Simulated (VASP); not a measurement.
# NaTa3O2 (P-3m1) in VASP: a series of runs

The runs below take NaTa3O2 through single point, relaxation of shape and atoms at fixed volume, with PBE.

Program: VASP 6.6.1. These are calculated values, not measurements. Logs are shortened: lines on timing, memory, paths and dates and some standing lists are left out, and cuts for length are marked.

## 1. The cell of the first run

The structure is trigonal, space group P-3m1 (No. 164). The conventional cell has a = 3.044 Å, b = 3.044 Å, c = 10.461 Å, α = 90.00°, β = 90.00°, γ = 120.00°. Na (site symmetry -3m) has 6 O at 2.37 Å and 6 Na at 3.04 Å within 3.1 Å. Ta (site symmetry -3m) has 18 Ta at 2.94 to 4.23 Å and 6 O at 4.04 Å within 4.3 Å. Ta (site symmetry 3m) has 3 O at 2.17 Å and 9 Ta at 2.94 to 3.04 Å within 3.1 Å. O (site symmetry 3m) has 3 Ta at 2.17 Å and 3 Na at 2.37 Å within 2.9 Å.

The cell was generated, and may not be a known phase.

## 2. Single point, PBE

Contents of INCAR:

```
SYSTEM = NaTa3O2
PREC = Accurate
ENCUT = 600
EDIFF = 1E-6
ISMEAR = 0
SIGMA = 0.1
LREAL = .False.
LASPH = .True.
NELM = 120
ALGO = Normal
ISIF = 2
LWAVE = .False.
LCHARG = .False.
GGA = PE
NBANDS = 35
GGA_COMPAT = .False.
```

Contents of KPOINTS:

```
Automatic mesh
0
Gamma
  6 6 2
  0 0 0
```

Contents of POSCAR:

```
NaTa3O2
1.0
    3.0437415176      0.0000000000      0.0000000000
   -1.5218707588      2.6359574768      0.0000000000
    0.0000000000      0.0000000000     10.4610526784
Na Ta O
1 3 2
Direct
    0.0000000000      0.0000000000      0.5000000000
    0.0000000000      0.0000000000      0.0000000000
    0.6666666667      0.3333333333      0.7752134268
    0.3333333333      0.6666666667      0.2247865732
    0.6666666667      0.3333333333      0.3472850439
    0.3333333333      0.6666666667      0.6527149561
```

Potentials or basis: VASP PAW PBE potentials, release 64 (Na_pv, Ta_pv, O).

On the command line:

```
$ cat potpaw_PBE.64/Na_pv/POTCAR potpaw_PBE.64/Ta_pv/POTCAR potpaw_PBE.64/O/POTCAR > POTCAR
$ mpirun -np 1 vasp_std > vasp.out
```

OUTCAR:

```text
SYSTEM = NaTa3O2
   PREC = Accurate
   ENCUT = 600
   EDIFF = 1E-6
   ISMEAR = 0
   LREAL = .False.
   LASPH = .True.
   NELM = 120
   ISIF = 2
   GGA = PE

 ion  position               nearest neighbor table
   1  0.000  0.000  0.500-   5 2.37   6 2.37   5 2.37   6 2.37   5 2.37   6 2.37
   2  0.000  0.000  0.000-   3 2.94   4 2.94   3 2.94   4 2.94   3 2.94   4 2.94
   3  0.667  0.333  0.775-   6 2.17   6 2.17   6 2.17   2 2.94   2 2.94   2 2.94
   4  0.333  0.667  0.225-   5 2.17   5 2.17   5 2.17   2 2.94   2 2.94   2 2.94
   5  0.667  0.333  0.347-   4 2.17   4 2.17   4 2.17   1 2.37   1 2.37   1 2.37
   6  0.333  0.667  0.653-   3 2.17   3 2.17   3 2.17   1 2.37   1 2.37   1 2.37

  LATTYP: Found a hexagonal cell.
 ALAT       =     3.0437415176
 C/A-ratio  =     3.4369057352

  Lattice vectors:

 A1 = (   3.0437415176,   0.0000000000,   0.0000000000)
 A2 = (  -1.5218707588,   2.6359574768,   0.0000000000)
 A3 = (   0.0000000000,   0.0000000000,  10.4610526784)

Analysis of symmetry for initial positions (statically):
=====================================================================
 Subroutine PRICEL returns:
 Original cell was already a primitive cell.

 Routine SETGRP: Setting up the symmetry group for a
 hexagonal supercell.

 Subroutine GETGRP returns: Found 12 space group operations
 (whereof 12 operations were pure point group operations)
 out of a pool of 24 trial point group operations.

The static configuration has the point symmetry D_3d.

Analysis of symmetry for dynamics (positions and initial velocities):
=====================================================================
 Subroutine PRICEL returns:
 Original cell was already a primitive cell.

 Routine SETGRP: Setting up the symmetry group for a
 hexagonal supercell.

 Subroutine GETGRP returns: Found 12 space group operations
 (whereof 12 operations were pure point group operations)
 out of a pool of 24 trial point group operations.

The dynamic configuration has the point symmetry D_3d.

 Subroutine INISYM returns: Found 12 space group operations
 (whereof 12 operations are pure point group operations),
 and found     1 'primitive' translations

----------------------------------------------------------------------------------------

                                     Primitive cell

  volume of cell :      83.9308

  direct lattice vectors                    reciprocal lattice vectors
     3.043741518  0.000000000  0.000000000     0.328543010  0.189684395  0.000000000
    -1.521870759  2.635957477  0.000000000     0.000000000  0.379368791  0.000000000
     0.000000000  0.000000000 10.461052678     0.000000000  0.000000000  0.095592674

  length of vectors
     3.043741518  3.043741518 10.461052678     0.379368791  0.379368791  0.095592674

  position of ions in fractional coordinates (direct lattice)
     0.000000000  0.000000000  0.500000000
     0.000000000  0.000000000  0.000000000
     0.666666667  0.333333333  0.775213427
     0.333333333  0.666666667  0.224786573
     0.666666667  0.333333333  0.347285044
     0.333333333  0.666666667  0.652714956

  ion indices of the primitive-cell ions
   primitive index   ion index
                 1           1
                 2           2
                 3           3
                 4           4
                 5           5
                 6           6

----------------------------------------------------------------------------------------

 KPOINTS: Automatic mesh

Automatic generation of k-mesh.
 Grid dimensions read from file:
 generate k-points for:    6    6    2

 Generating k-lattice:

  Cartesian coordinates                     Fractional coordinates (reciprocal lattice)
     0.054757168  0.031614066  0.000000000     0.166666667 -0.000000000  0.000000000
     0.000000000  0.063228132  0.000000000     0.000000000  0.166666667  0.000000000
     0.000000000  0.000000000  0.047796337     0.000000000  0.000000000  0.500000000

  Length of vectors
     0.063228132  0.063228132  0.047796337

  Shift w.r.t. Gamma in fractional coordinates (k-lattice)
     0.000000000  0.000000000  0.000000000

 Subroutine IBZKPT returns following result:
 ===========================================

 Found     14 irreducible k-points:

 Following reciprocal coordinates:
            Coordinates               Weight
  0.000000  0.000000  0.000000      1.000000
  0.166667 -0.000000  0.000000      6.000000
  0.333333 -0.000000  0.000000      6.000000
  0.500000  0.000000  0.000000      3.000000
  0.166667  0.166667  0.000000      6.000000
  0.333333  0.166667  0.000000     12.000000
  0.333333  0.333333  0.000000      2.000000
  0.000000  0.000000  0.500000      1.000000
  0.166667 -0.000000  0.500000      6.000000
  0.333333 -0.000000  0.500000      6.000000
  0.500000  0.000000  0.500000      3.000000
  0.166667  0.166667  0.500000      6.000000
  0.333333  0.166667  0.500000     12.000000
  0.333333  0.333333  0.500000      2.000000
[... 33 lines left out ...]
   ISMEAR =     0;   SIGMA  =   0.10  broadening in eV -4-tet -1-fermi 0-gaus
   EFERMI_NEDOS =   21; number of points for ismear=-14 and -15
   IALGO  =     38    algorithm
   IMIX   =      4    mixing-type and parameters
     AMIX     =   0.40;   BMIX     =  1.00
     AMIX_MAG =   1.60;   BMIX_MAG =  1.00
  volume/ion in A,a.u.               =      13.99        94.40
  Fermi-wavevector in a.u.,A,eV,Ry     =   1.395625  2.637349 26.501010  1.947769
  Thomas-Fermi vector in A             =   2.519059
   LORBIT       =      0    0 simple, 1 ext, 2 COOP (PROOUT), +10 PAW based schemes
   GGA     = PE    functional components
   LHFCALC =     F    Hartree Fock is set to
   AEXX    =    0.0000 exact exchange contribution
   IVDW    =     0    specifies the selected vdW correction
   LEPSILON=     F    determine dielectric tensor
   LRPA    =     F    only Hartree local field effects (RPA)
 non-spin polarized calculation
 Gauss-broadening in eV      SIGMA  =   0.10
  energy-cutoff  :      600.00
  volume of cell :       83.93
 maximum number of plane-waves:      2838
   NGX = 13   NGY = 13   NGZ = 41

 number of electron      51.9999999 magnetization

 Free energy of the ion-electron system (eV)
  ---------------------------------------------------
  ext. energy  EPLUGINS =         0.00000000
  ---------------------------------------------------
  free energy    TOTEN  =       -55.12958460 eV

  energy without entropy =      -55.11440271  energy(sigma->0) =      -55.12199366

 E-fermi :   5.8964     XC(G=0): -11.7854

 val. band max:        5.8743661818   @ k =   0.5000   0.0000   0.5000
 cond. band min:       6.0483248523   @ k =   0.3333  -0.0000   0.5000
 fundamental gap:      0.1739586705
 Fermi energy:         5.8963523561

 k-point     1 :       0.0000    0.0000    0.0000
  band No.  band energies     occupation
      1     -29.4250      2.00000
      2     -29.2655      2.00000
      3     -28.8586      2.00000
      4     -28.8586      2.00000
      5     -28.8538      2.00000
      6     -28.8538      2.00000
[... 27 lines left out ...]
     34       8.4148      0.00000
     35       9.1482      0.00000

 k-point     2 :       0.1667   -0.0000    0.0000
  band No.  band energies     occupation
      1     -29.3632      2.00000
      2     -29.2486      2.00000
      3     -29.0602      2.00000
      4     -29.0345      2.00000
      5     -28.9011      2.00000
      6     -28.8941      2.00000
[... 27 lines left out ...]
     34       8.7521      0.00000
     35       9.4973      0.00000

 k-point     3 :       0.3333   -0.0000    0.0000
  band No.  band energies     occupation
      1     -29.4344      2.00000
      2     -29.3970      2.00000
      3     -29.2379      2.00000
      4     -29.1933      2.00000
      5     -28.9849      2.00000
      6     -28.9737      2.00000
[... 27 lines left out ...]
     34      10.0283      0.00000
     35      10.2054      0.00000
[... 343 lines left out ...]
 k-point    13 :       0.3333    0.1667    0.5000
  band No.  band energies     occupation
      1     -29.5115      2.00000
      2     -29.4725      2.00000
      3     -29.2150      2.00000
      4     -29.1597      2.00000
      5     -29.1159      2.00000
      6     -29.1065      2.00000
[... 27 lines left out ...]
     34      11.0312      0.00000
     35      11.3783      0.00000

 k-point    14 :       0.3333    0.3333    0.5000
  band No.  band energies     occupation
      1     -29.3869      2.00000
      2     -29.3869      2.00000
      3     -29.3706      2.00000
      4     -29.3128      2.00000
      5     -29.1511      2.00000
      6     -29.1511      2.00000
[... 27 lines left out ...]
     34      10.6110      0.00000
     35      10.6110      0.00000

------------------------ aborting loop because EDIFF is reached ----------------------------------------

  FORCE on cell =-STRESS in cart. coord.  units (eV):
  Direction    XX          YY          ZZ          XY          YZ          ZX
  --------------------------------------------------------------------------------------
  -------------------------------------------------------------------------------------
  Total       -0.0596276     -0.0596276      0.2346807      0.0000000     -0.0000000      0.0000000
  in kB       -1.1382456     -1.1382456      4.4798811      0.0000000     -0.0000000      0.0000000
  external PRESSURE =       0.7344633 kB  Pullay stress =       0.0000000 kB

 VOLUME and BASIS-vectors are now :
 -----------------------------------------------------------------------------
  energy-cutoff  :      600.00
  volume of cell :       83.93
      direct lattice vectors                 reciprocal lattice vectors
     3.043741518  0.000000000  0.000000000     0.328543010  0.189684395  0.000000000
    -1.521870759  2.635957477  0.000000000     0.000000000  0.379368791  0.000000000
     0.000000000  0.000000000 10.461052678     0.000000000  0.000000000  0.095592674

 POSITION                                       TOTAL-FORCE (eV/Angst)
 -----------------------------------------------------------------------------------
      0.00000      0.00000      5.23053         0.000000      0.000000      0.000000
      0.00000      0.00000      0.00000         0.000000      0.000000      0.000000
      1.52187      0.87865      8.10955         0.000000     -0.000000      0.056358
     -0.00000      1.75730      2.35150         0.000000      0.000000     -0.056358
      1.52187      0.87865      3.63297        -0.000000     -0.000000      0.020745
     -0.00000      1.75730      6.82809         0.000000      0.000000     -0.020745
 -----------------------------------------------------------------------------------
    total drift:                                0.000000     -0.000000      0.000000

  FREE ENERGIE OF THE ION-ELECTRON SYSTEM (eV)
  ---------------------------------------------------
  free  energy   TOTEN  =       -55.1295846025 eV

  energy  without entropy=      -55.1144027121  energy(sigma->0) =      -55.12199366
```

Wall time 83 s (1 thread of Intel Xeon 8259CL, shared host); peak memory 0.23 GiB.

What came out:

```yaml
Free_energy: -55.1296 eV
Pressure: 0.1 GPa
Largest_force: 0.056 eV/Å
Band_gap_on_the_k_mesh: 0.01 eV (least direct gap 0.21 eV)
```

Forces on the atoms (eV/Å):
```
Na   0.000  0.000  0.000
Ta   0.000  0.000  0.000
Ta   0.000  0.000  0.056
Ta   0.000  0.000 -0.056
O    0.000  0.000  0.021
O    0.000  0.000 -0.021
```

Caveat: the smearing spreads over this small gap; spin-orbit coupling is left out, which moves the levels of the heavy elements. A k mesh can miss the band edges.

## 3. Relaxation of shape and atoms at fixed volume, PBE (14.41 Å³/atom)

This run uses another cell than the first one, of 14.41 Å³/atom.

Contents of INCAR:

```
  PREC = Accurate
  ENCUT = 600
  EDIFF = 1E-7
  ISMEAR = 0
  SIGMA = 0.1
  LREAL = F
  LASPH = T
  NELM = 120
  ALGO = Normal
  ISIF = 4
  LWAVE = F
  LCHARG = F
  GGA = PE
  IBRION = 2
  NSW = 50
  EDIFFG = -0.01
  GGA_COMPAT = F
  NELMIN = 4
```

Contents of KPOINTS:

```
Automatic mesh
0
Gamma
  12 12 4
```

Contents of POSCAR:

```
NaTa3O2
1.0
    3.0705572013      0.0000000000      0.0000000000
   -1.5352786007      2.6591805401      0.0000000000
    0.0000000000      0.0000000000     10.5912271385
Na Ta O
1 3 2
Direct
    0.0000000000      0.0000000000      0.5000000000
    0.0000000000      0.0000000000      0.0000000000
    0.6666666667      0.3333333333      0.7751970473
    0.3333333333      0.6666666667      0.2248029527
    0.6666666667      0.3333333333      0.3470807028
    0.3333333333      0.6666666667      0.6529192972
```

Potentials or basis: VASP PAW PBE potentials, release 64 (Na_pv, Ta_pv, O).

On the command line:

```
$ cat potpaw_PBE.64/Na_pv/POTCAR potpaw_PBE.64/Ta_pv/POTCAR potpaw_PBE.64/O/POTCAR > POTCAR
$ mpirun -np 1 vasp_std > vasp.out
```

It took 24 min on 1 thread of Oxide Virtual Turin-like, shared host; peak memory 0.36 GiB.

It converged, with:

```yaml
Free_energy: -55.1083 eV
Energy_gained_by_relaxing: 1.5 meV/atom
Ionic_steps: 6
Pressure_after_relaxing: -4.2 GPa
Largest_force_after_relaxing: 0.003 eV/Å
Band_gap_on_the_k_mesh: zero (bands 26 and 27 overlap by 0.20 eV)
```

Forces on the atoms (eV/Å):
```
Na   0.000  0.000  0.000
Ta   0.000  0.000  0.000
Ta   0.000  0.000 -0.003
Ta   0.000  0.000  0.003
O    0.000  0.000 -0.003
O    0.000  0.000  0.003
```

The path:
```csv
step,energy change (eV),largest force (eV/Å),pressure (GPa),volume (Å³)
1,0.0000,0.2678,-5.38,86.48
2,-0.0040,0.1867,-4.89,86.48
3,-0.0041,0.2167,-4.82,86.48
4,-0.0075,0.1227,-4.57,86.48
5,-0.0092,0.0267,-4.16,86.48
6,-0.0092,0.0034,-4.22,86.48
```

Final structure:
```
Na Ta O
1.0
     3.07149    0.00000    0.00000
    -1.53575    2.65999    0.00000
     0.00000    0.00000   10.58478
Na Ta O
1 3 2
Direct
  0.00000 0.00000 0.50000
  0.00000 0.00000 0.00000
  0.66667 0.33333 0.77738
  0.33333 0.66667 0.22262
  0.66667 0.33333 0.34380
  0.33333 0.66667 0.65620
```

Levels at points of the mesh, in eV from the Fermi level:
| k point | band 24 | band 25 | band 26 | band 27 | band 28 | band 29 |
| --- | --- | --- | --- | --- | --- | --- |
| (0.00, 0.00, 0.00) | -0.08 | -0.04 | -0.04 | 0.65 | 0.83 | 0.83 |
| (0.50, 0.00, 0.00) | -1.71 | -1.06 | -0.22 | -0.05 | 0.59 | 2.87 |
| (0.00, 0.00, 0.50) | -0.19 | -0.04 | -0.04 | 0.77 | 0.82 | 0.82 |
| (0.50, 0.00, 0.50) | -1.87 | -1.08 | -0.15 | -0.04 | 0.59 | 2.88 |

Caveat: spin-orbit coupling is left out, which moves the levels of the heavy elements.

## 4. Relaxation of shape and atoms at fixed volume, PBE (14.83 Å³/atom)

This run uses another cell than the first one, of 14.83 Å³/atom.

Contents of INCAR:

```
SYSTEM = NaTa3O2
PREC     = Accurate       ! precision mode
ENCUT    = 600            ! plane-wave cutoff, eV
EDIFF    = 1E-7           ! SCF threshold, eV
ISMEAR   = 0              ! smearing method
SIGMA    = 0.1            ! smearing width, eV
LREAL    = .FALSE.        ! projectors in reciprocal space
LASPH    = .TRUE.         ! aspherical terms in the spheres
NELM     = 120            ! most SCF steps
ALGO     = Normal         ! electronic algorithm
ISIF     = 4              ! what is computed and relaxed
LWAVE    = .FALSE.        ! write WAVECAR
LCHARG   = .FALSE.        ! write CHGCAR
GGA      = PE             ! functional
IBRION   = 2              ! ionic algorithm
NSW      = 50             ! ionic steps
EDIFFG   = -0.01          ! ionic threshold
GGA_COMPAT= .FALSE.      
NELMIN   = 4
```

Contents of KPOINTS:

```
Automatic mesh
0
G
  12 12 4
  0 0 0
```

Contents of POSCAR:

```
NaTa3O2
1.0
    3.0989322641      0.0000000000      0.0000000000
   -1.5494661321      2.6837540653      0.0000000000
    0.0000000000      0.0000000000     10.7010191149
Na Ta O
1 3 2
Direct
    0.0000000000      0.0000000000      0.5000000000
    0.0000000000      0.0000000000      0.0000000000
    0.6666666667      0.3333333333      0.7771841445
    0.3333333333      0.6666666667      0.2228158555
    0.6666666667      0.3333333333      0.3437230318
    0.3333333333      0.6666666667      0.6562769682
```

On the command line:

```
$ cat potpaw_PBE.64/Na_pv/POTCAR potpaw_PBE.64/Ta_pv/POTCAR potpaw_PBE.64/O/POTCAR > POTCAR
$ mpirun -np 1 vasp_std > vasp.out
```

It took 22 min on 1 thread of Oxide Virtual Turin-like, shared host; peak memory 0.37 GiB.

It converged, with:

| Item | Value |
| --- | --- |
| Free energy | -55.0156 eV |
| Energy gained by relaxing | 1.6 meV/atom |
| Ionic steps | 5 |
| Pressure after relaxing | -7.8 GPa |
| Largest force after relaxing | 0.003 eV/Å |
| Band gap on the k mesh | zero (bands 26 and 27 overlap by 0.18 eV) |

Forces in eV/Å, atoms in the order of the input:
```
Na   0.000  0.000  0.000
Ta   0.000  0.000  0.000
Ta   0.000  0.000  0.001
Ta   0.000  0.000 -0.001
O    0.000  0.000 -0.003
O    0.000  0.000  0.003
```

Stress tensor (GPa, compression positive):
```
-7.78  0.00  0.00
 0.00 -7.78  0.00
 0.00  0.00 -7.90
```

The path:
```csv
step,energy change (eV),largest force (eV/Å),pressure (GPa),volume (Å³)
1,0.0000,0.2531,-9.03,89.00
2,-0.0038,0.1698,-8.60,89.00
3,-0.0039,0.2096,-8.50,89.00
4,-0.0072,0.1352,-8.27,89.00
5,-0.0096,0.0033,-7.82,89.00
```

Final structure:
```
CELL_PARAMETERS angstrom
3.10072 0.00000 0.00000
-1.55036 2.68530 0.00000
0.00000 0.00000 10.68867
ATOMIC_POSITIONS crystal
Na 0.00000 0.00000 0.50000
Ta 0.00000 0.00000 0.00000
Ta 0.66667 0.33333 0.77960
Ta 0.33333 0.66667 0.22040
O 0.66667 0.33333 0.34021
O 0.33333 0.66667 0.65979
```

Levels at points of the mesh, in eV from the Fermi level:
| k point | band 24 | band 25 | band 26 | band 27 | band 28 | band 29 |
| --- | --- | --- | --- | --- | --- | --- |
| (0.00, 0.00, 0.00) | -0.10 | -0.10 | -0.06 | 0.68 | 0.78 | 0.78 |
| (0.50, 0.00, 0.00) | -1.68 | -1.11 | -0.16 | -0.13 | 0.50 | 2.73 |
| (0.00, 0.00, 0.50) | -0.17 | -0.10 | -0.10 | 0.77 | 0.77 | 0.81 |
| (0.50, 0.00, 0.50) | -1.82 | -1.13 | -0.12 | -0.10 | 0.49 | 2.74 |

Caveat: spin-orbit coupling is left out, which moves the levels of the heavy elements.

## 5. The runs side by side

| task | cell | k mesh | gap on the mesh (eV) | pressure (GPa) |
| --- | --- | --- | --- | --- |
| single point | a = 3.044, b = 3.044, c = 10.461 Å, angles 90.0, 90.0, 120.0°, 6 atoms, atomic positions A | 6 × 6 × 2 | 0.01 | 0.1 |
| relaxation of shape and atoms at fixed volume | relaxed from a = 3.071, b = 3.071, c = 10.591 Å, angles 90.0, 90.0, 120.0°, 6 atoms, atomic positions B | 12 × 12 × 4 | none | -4.2 |
| relaxation of shape and atoms at fixed volume | relaxed from a = 3.099, b = 3.099, c = 10.701 Å, angles 90.0, 90.0, 120.0°, 6 atoms, atomic positions C | 12 × 12 × 4 | none | -7.8 |

Alike in all rows: level PBE; potentials or basis VASP PAW PBE potentials, release 64 (Na_pv, Ta_pv, O); no spin polarisation; cutoff (eV) 600; smearing gaussian 0.1 eV.

Caveats: spin-orbit coupling is left out, which moves the levels of the heavy elements; the smearing spreads over this small gap (at least some runs).

Absolute energies hang on the potentials; compare differences alone.

The gap in the log of VASP goes by the Fermi energy; the results here count the filled bands.